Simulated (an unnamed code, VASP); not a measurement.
**ZnCu2SnS4 in VASP and in the unnamed code**

Contents of INCAR:

```
SYSTEM = ZnCu2SnS4
PREC = Accurate
ENCUT = 820
EDIFF = 1E-6
ISMEAR = -1
SIGMA = 0.02
LREAL = .FALSE.
LASPH = .TRUE.
NELM = 120
ALGO = Normal
ISIF = 2
LWAVE = .FALSE.
LCHARG = .FALSE.
GGA = PE
NBANDS = 54
GGA_COMPAT = .FALSE.
```

The input KPOINTS:

```
Automatic mesh
0
G
  6 6 6
  0 0 0
```

The input POSCAR:

```
ZnCu2SnS4
1.0
   -2.7021619596      2.7021619596      5.4272154584
    2.7021619596     -2.7021619596      5.4272154584
    2.7021619596      2.7021619596     -5.4272154584
Cu Zn Sn S
2 1 1 4
Direct
    0.7500000000      0.2500000000      0.5000000000
    0.2500000000      0.7500000000      0.5000000000
    0.0000000000      0.0000000000      0.0000000000
    0.5000000000      0.5000000000      0.0000000000
    0.8904178857      0.8904178857      0.5151336511
    0.1095821143      0.6247157654      0.0000000000
    0.6247157654      0.1095821143      0.0000000000
    0.3752842346      0.3752842346      0.4848663489
```

Input for the unnamed code:

```yaml
crystal:
  lattice:
    - [-2.7021619596, 2.7021619596, 5.4272154584]
    - [2.7021619596, -2.7021619596, 5.4272154584]
    - [2.7021619596, 2.7021619596, -5.4272154584]
  atoms:
    - { symbol: Cu, position: [0.75, 0.25, 0.5] }
    - { symbol: Cu, position: [0.25, 0.75, 0.5] }
    - { symbol: Zn, position: [0.0, 0.0, 0.0] }
    - { symbol: Sn, position: [0.5, 0.5, 0.0] }
    - { symbol: S, position: [0.8904178857, 0.8904178857, 0.5151336511] }
    - { symbol: S, position: [0.1095821143, 0.6247157654, 0.0] }
    - { symbol: S, position: [0.6247157654, 0.1095821143, 0.0] }
    - { symbol: S, position: [0.3752842346, 0.3752842346, 0.4848663489] }
kpoints:
  mp_grid: { grid: [6, 6, 6] }
  band_path:
    path:
      - [[0.0, 0.0, 0.0], [-7.329759837887e-18, 7.329759837887e-18, 0.5], [0.25, 0.25, 0.25], [6.588301622271e-18, 0.5, -6.588301622271e-18], [0.0, 0.0, 0.0], [0.5, 0.5, -0.5], [0.3119738724196, 0.6880261275804, -0.3119738724196]]
      - [[-0.3119738724196, 0.3119738724196, 0.3119738724196], [0.0, 0.0, 0.0]]
      - [[-7.329759837887e-18, 7.329759837887e-18, 0.5], [-0.1239477448393, 0.1239477448393, 0.5]]
      - [[0.5, 0.5, -0.1239477448393], [0.5, 0.5, -0.5]]
    npoints: 10
hamiltonian:
  xc: pbe
scf:
  occupations: { method: fermi_dirac, width: 0.02 }
  n_extra_bands: 6
output:
  forces: true
  stress: true
  eigenvalues: true
```

Alike in both runs: task single point; functional PBE; k mesh 6 × 6 × 6; occupations fermi-dirac, width 0.02 eV; no spin polarisation.

|  | VASP | unnamed code |
| --- | --- | --- |
| version | VASP 6.6.1 | unnamed code |
| potentials or method | VASP PAW PBE potentials, release 64 (Cu_sv_GW, Zn, Sn_d, S) | plane waves, PAW |
| plane-wave cutoff (eV) | 820 | 420 |
| valence electrons in the cell | 88 | 88 |

The unnamed code gave:

```
pressure (GPa)                     : 2.4
rms of the force components (eV/Å) : 0.071
```

Problem. What did VASP give for the same quantities?

Solution. Pressure (GPa): 2.2; rms of the force components (eV/Å): 0.068.

Atom by atom the forces differ by 0.009 eV/Å (rms over components).

How long it took:

- unnamed code: 8.3 s of wall time on 4 threads of an Intel Xeon 6975P-C (Granite Rapids), started by `dft run input.yaml --threads 4 --pin off --max-ram 7372MiB --backend cpu --events-out ev --progress --plain --runs-dir out`.

Each time is that of a single run on a shared host, so it is rough. A run may also have computed things that aren't shown. The unnamed code was a development build. These times show the scale of the cost.
